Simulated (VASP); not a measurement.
# AlSbO3 (P1) in VASP: electric field gradients with PBE

Aim: the electric field gradients of AlSbO3 with PBE.

Program: VASP 6.6.1. These are calculated values, not measurements. Logs are shortened: lines on timing, memory, paths and dates and some standing lists are left out, and cuts for length are marked.

## Step 1: The cell of the first run

The typed cell holds 20 atoms: a = 5.118 Å, b = 5.503 Å, c = 11.530 Å, α = 89.92°, β = 89.96°, γ = 89.92°.

## Step 2: Electric field gradients, PBE

INCAR reads:

```
SYSTEM = AlSbO3
PREC = Accurate
ENCUT = 520
EDIFF = 1E-8
ISMEAR = -4
SIGMA = 0.1
LREAL = .FALSE.
LASPH = .TRUE.
NELM = 120
ALGO = Normal
ISIF = 2
LWAVE = .FALSE.
LCHARG = .FALSE.
GGA = PE
LEFG = .TRUE.
NBANDS = 68
GGA_COMPAT = .FALSE.
```

KPOINTS reads:

```
Automatic mesh
0
Gamma
  5 4 2
  0.5 0.5 0.5
```

POSCAR reads:

```
AlSbO3
1.0
    5.1181045009      0.0000000000      0.0000000000
    0.0076249632      5.5032118893      0.0000000000
    0.0080914059      0.0166370098     11.5302958607
Al Sb O
4 4 12
Direct
    0.9975070000      0.9020250000      0.7376420000
    0.5013050000      0.4282480000      0.2627470000
    0.4983360000      0.5717920000      0.7615150000
    0.0025650000      0.0981940000      0.2389670000
    0.4899830000      0.0569810000      0.5655140000
    0.0083340000      0.5813150000      0.4351800000
    0.9909450000      0.4180060000      0.9337500000
    0.5104330000      0.9445690000      0.0669330000
    0.6511990000      0.4735630000      0.3988250000
    0.8472450000      0.9439900000      0.6005810000
    0.1532180000      0.0576410000      0.1018410000
    0.3482020000      0.5260160000      0.8976480000
    0.4770590000      0.3381050000      0.6628560000
    0.0253080000      0.8635710000      0.3372310000
    0.9756240000      0.1350710000      0.8365330000
    0.5230610000      0.6616270000      0.1635310000
    0.6663020000      0.1661140000      0.2016350000
    0.8338450000      0.6403040000      0.7977510000
    0.1659550000      0.3591810000      0.2993190000
    0.3335710000      0.8336880000      0.7000030000
```

Potentials or basis: VASP PAW PBE potentials, release 64 (Al, Sb, O).

The run is started by

```sh
> cat potpaw_PBE.64/Al/POTCAR potpaw_PBE.64/Sb/POTCAR potpaw_PBE.64/O/POTCAR > POTCAR
> mpirun -np 1 vasp_std > vasp.out
```

OUTCAR:

```text
SYSTEM = AlSbO3
   PREC = Accurate
   ENCUT = 520
   EDIFF = 1E-8
   ISMEAR = -4
   LREAL = .FALSE.
   LASPH = .TRUE.
   NELM = 120
   ISIF = 2
   GGA = PE

 ion  position               nearest neighbor table
   1  0.998  0.902  0.738-  15 1.72  10 1.77  18 1.80  20 1.81   3 3.15   3 3.15   5 3.32   5 3.38
                             7 3.49
   2  0.501  0.428  0.263-  16 1.72   9 1.77  19 1.81  17 1.81   4 3.15   4 3.15   6 3.32   6 3.38
                             8 3.49
   3  0.498  0.572  0.762-  13 1.72  12 1.77  18 1.81  20 1.81   1 3.15   1 3.15   7 3.32   7 3.38
                             5 3.50
   4  0.003  0.098  0.239-  14 1.72  11 1.77  19 1.80  17 1.81   2 3.15   2 3.15   8 3.32   8 3.38
                             6 3.49
   5  0.490  0.057  0.566-  13 1.91  10 1.97  20 2.13   1 3.32   1 3.38   3 3.50
   6  0.008  0.581  0.435-  14 1.92   9 1.97  19 2.14   2 3.32   2 3.38   4 3.49
   7  0.991  0.418  0.934-  15 1.92  12 1.97  18 2.14   3 3.32   3 3.38   1 3.49
   8  0.510  0.945  0.067-  16 1.91  11 1.97  17 2.13   4 3.32   4 3.38   2 3.49
   9  0.651  0.474  0.399-   2 1.77   6 1.97
  10  0.847  0.944  0.601-   1 1.77   5 1.97
  11  0.153  0.058  0.102-   4 1.77   8 1.97
  12  0.348  0.526  0.898-   3 1.77   7 1.97
  13  0.477  0.338  0.663-   3 1.72   5 1.91
  14  0.025  0.864  0.337-   4 1.72   6 1.92
  15  0.976  0.135  0.837-   1 1.72   7 1.92
  16  0.523  0.662  0.164-   2 1.72   8 1.91
  17  0.666  0.166  0.202-   4 1.81   2 1.81   8 2.13
  18  0.834  0.640  0.798-   1 1.80   3 1.81   7 2.14
  19  0.166  0.359  0.299-   4 1.80   2 1.81   6 2.14
  20  0.334  0.834  0.700-   1 1.81   3 1.81   5 2.13

  LATTYP: Found a triclinic cell.
 ALAT       =    11.6284769166
 B/A-ratio  =     0.4401354139
 C/A-ratio  =     0.9915581194
 COS(alpha) =     0.0007017509
 COS(beta)  =     0.0013010447
 COS(gamma) =     0.8809265425

  Lattice vectors:

 A1 = ( -10.2438339650,  -5.5032118893,   0.0000000000)
 A2 = (  -5.1181045009,   0.0000000000,   0.0000000000)
 A3 = (  -0.0080914059,  -0.0166370098, -11.5302958607)

Analysis of symmetry for initial positions (statically):
=====================================================================
[... 1554 lines left out ...]
------------------------ aborting loop because EDIFF is reached ----------------------------------------

  FORCE on cell =-STRESS in cart. coord.  units (eV):
  Direction    XX          YY          ZZ          XY          YZ          ZX
  --------------------------------------------------------------------------------------
  -------------------------------------------------------------------------------------
  Total        0.2235801      0.2660871      0.7449032     -0.0026816      0.0095047     -0.0049611
  in kB        1.1030061      1.3127094      3.6748921     -0.0132295      0.0468902     -0.0244748
  external PRESSURE =       2.0302025 kB  Pullay stress =       0.0000000 kB

 VOLUME and BASIS-vectors are now :
 -----------------------------------------------------------------------------
  energy-cutoff  :      520.00
  volume of cell :      324.76
      direct lattice vectors                 reciprocal lattice vectors
     5.118104501  0.000000000  0.000000000     0.195384834 -0.000270715 -0.000136721
     0.007624963  5.503211889  0.000000000     0.000000000  0.181712066 -0.000262191
     0.008091406  0.016637010 11.530295861     0.000000000  0.000000000  0.086728043

 POSITION                                       TOTAL-FORCE (eV/Angst)
 -----------------------------------------------------------------------------------
      5.11819      4.97631      8.50523         0.017878     -0.006539      0.020885
      2.57112      2.36111      3.02955        -0.012046     -0.008573     -0.027901
      2.56106      3.15936      8.78049         0.008053      0.011548     -0.007625
      0.01581      0.54436      2.75536        -0.010249      0.003500     -0.000741
      2.51279      0.32299      6.52054         0.012640     -0.001209      0.028259
      0.05061      3.20634      5.01775        -0.001393     -0.006894     -0.033841
[... 12 lines left out ...]
      0.85454      1.98163      3.45124        -0.003873      0.008870     -0.013473
      1.71927      4.59961      8.07124         0.008344      0.019920      0.012529
 -----------------------------------------------------------------------------------
    total drift:                                0.000107      0.000460      0.000191

  FREE ENERGIE OF THE ION-ELECTRON SYSTEM (eV)
  ---------------------------------------------------
  free  energy   TOTEN  =      -133.2083397940 eV

  energy  without entropy=     -133.2083397940  energy(sigma->0) =     -133.20833979

 Electric field gradients (V/A^2)
---------------------------------------------------------------------
 ion       V_xx      V_yy      V_zz      V_xy      V_xz      V_yz
---------------------------------------------------------------------
   1       7.350     1.980    -9.330    -2.660    -1.548   -13.532
   2       6.054     3.819    -9.873     0.446    -2.899    12.868
   3       6.106     3.645    -9.751     0.581     2.951   -12.709
   4       7.331     1.763    -9.094    -2.682     1.434    13.429
   5      49.244   134.880  -184.125    34.178  -252.350  -153.295
   6      29.127   135.207  -164.334   -28.121  -259.883   161.462
[... 12 lines left out ...]
  19      12.296    -6.103    -6.193    12.256   -29.374    52.156
  20      10.366    -6.348    -4.017   -11.858   -30.559   -55.108
---------------------------------------------------------------------

 Electric field gradients after diagonalization (V/A^2)
 (convention: |V_zz| > |V_xx| > |V_yy|)
----------------------------------------------------------------------
 ion       V_xx      V_yy      V_zz     asymmetry (V_yy - V_xx)/ V_zz
----------------------------------------------------------------------
   1      11.468     7.168   -18.636       0.231
   2      11.775     6.137   -17.911       0.315
   3      11.518     6.236   -17.754       0.298
   4      11.354     7.078   -18.432       0.232
   5     297.184    73.600  -370.784       0.603
   6     301.249    71.647  -372.895       0.616
[... 12 lines left out ...]
  19      50.793    18.326   -69.120       0.470
  20      54.917    16.490   -71.406       0.538
----------------------------------------------------------------------

           NMR quadrupolar parameters

 Cq : quadrupolar parameter    Cq=e*Q*V_zz/h
 eta: asymmetry parameters     (V_yy - V_xx)/ V_zz
 Q  : nuclear electric quadrupole moment in mb (millibarn)
----------------------------------------------------------------------
 ion       Cq(MHz)       eta       Q (mb)
----------------------------------------------------------------------
   1      -0.045       0.231       1.000
   2      -0.043       0.315       1.000
   3      -0.043       0.298       1.000
   4      -0.045       0.232       1.000
   5      -0.897       0.603       1.000
   6      -0.902       0.616       1.000
[... 12 lines left out ...]
  19      -0.167       0.470       1.000
  20      -0.173       0.538       1.000
----------------------------------------------------------------------
```

OSZICAR:

```text
N       E                     dE             d eps       ncg     rms          rms(c)
DAV:   1     0.774415457008E+03    0.77442E+03   -0.47780E+04  2720   0.135E+03
DAV:   2    -0.660717572657E+02   -0.84049E+03   -0.81646E+03  3392   0.296E+02
DAV:   3    -0.157046704183E+03   -0.90975E+02   -0.90084E+02  3136   0.112E+02
DAV:   4    -0.159192543544E+03   -0.21458E+01   -0.21363E+01  3328   0.181E+01
[... 12 lines left out ...]
DAV:  17    -0.133208339846E+03   -0.15751E-06   -0.93586E-07  3120   0.409E-03    0.197E-03
DAV:  18    -0.133208339794E+03    0.51668E-07   -0.15452E-07  3112   0.198E-03    0.757E-04
DAV:  19    -0.133208339772E+03    0.21685E-07   -0.45103E-08  2792   0.111E-03    0.440E-04
DAV:  20    -0.133208339790E+03   -0.17342E-07   -0.19829E-08  1800   0.642E-04    0.176E-04
DAV:  21    -0.133208339794E+03   -0.43947E-08   -0.33978E-09  1600   0.251E-04
   1 F= -.13320834E+03 E0= -.13320834E+03  d E =0.000000E+00
```

Wall time 22 min (1 thread of Intel Xeon 8259CL, shared host); peak memory 0.59 GiB.

Results:

| Quantity | Value |
| --- | --- |
| Free energy | -133.2083 eV |
| Pressure | 0.2 GPa |
| Largest force | 0.041 eV/Å |
| Band gap on the k mesh | 3.98 eV (least direct gap 4.01 eV) |
| Largest electric field gradient by atom | Al -18.6, -17.9, -17.8, -18.4; Sb -370.8, -372.9, -372.6, -370.0; O +72.0, +69.4, +69.6, +72.3, +91.3, +91.8, +91.7, +91.2, -71.5, -69.1, -71.4 (each value once) V/Å² |

Forces in eV/Å, atoms in the order of the input:
```
Al   0.018 -0.007  0.021
Al  -0.012 -0.009 -0.028
Al   0.008  0.012 -0.008
Al  -0.010  0.004 -0.001
Sb   0.013 -0.001  0.028
Sb  -0.001 -0.007 -0.034
Sb   0.012  0.010 -0.026
Sb  -0.016 -0.003  0.021
O    0.007 -0.005 -0.015
O    0.005  0.027  0.019
O   -0.005 -0.031  0.021
O   -0.011  0.004 -0.016
O   -0.005  0.005 -0.031
O   -0.011 -0.006  0.039
O    0.006  0.005  0.037
O    0.003 -0.010 -0.024
O   -0.011 -0.012  0.015
O    0.007 -0.003 -0.018
O   -0.004  0.009 -0.013
O    0.008  0.020  0.013
```

Electric field gradients, principal values (V/Å²):
| atom | least | middle | greatest (by size) |
| --- | --- | --- | --- |
| 1 Al | 7.168 | 11.468 | -18.636 |
| 2 Al | 6.137 | 11.775 | -17.911 |
| 3 Al | 6.236 | 11.518 | -17.754 |
| 4 Al | 7.078 | 11.354 | -18.432 |
| 5 Sb | 73.600 | 297.184 | -370.784 |
| 6 Sb | 71.647 | 301.249 | -372.895 |
| 7 Sb | 71.465 | 301.178 | -372.643 |
| 8 Sb | 73.078 | 296.935 | -370.014 |
| 9 O | -30.174 | -41.812 | 71.986 |
| 10 O | -25.002 | -44.439 | 69.440 |
| 11 O | -24.880 | -44.750 | 69.630 |
| 12 O | -29.986 | -42.324 | 72.310 |
| 13 O | -36.914 | -54.396 | 91.310 |
| 14 O | -37.702 | -54.117 | 91.819 |
| 15 O | -37.786 | -53.956 | 91.742 |
| 16 O | -36.913 | -54.317 | 91.230 |
| 17 O | 16.350 | 55.126 | -71.477 |
| 18 O | 18.171 | 50.947 | -69.118 |
| 19 O | 18.326 | 50.793 | -69.120 |
| 20 O | 16.490 | 54.917 | -71.406 |

Caveat: without QUAD_EFG the Cq values of the log hold for a quadrupole moment of 1 mb, not for the nuclei; spin-orbit coupling is left out, which moves the levels of the heavy elements; a shifted mesh leaves out Γ, where band edges can lie. A k mesh can miss the band edges.
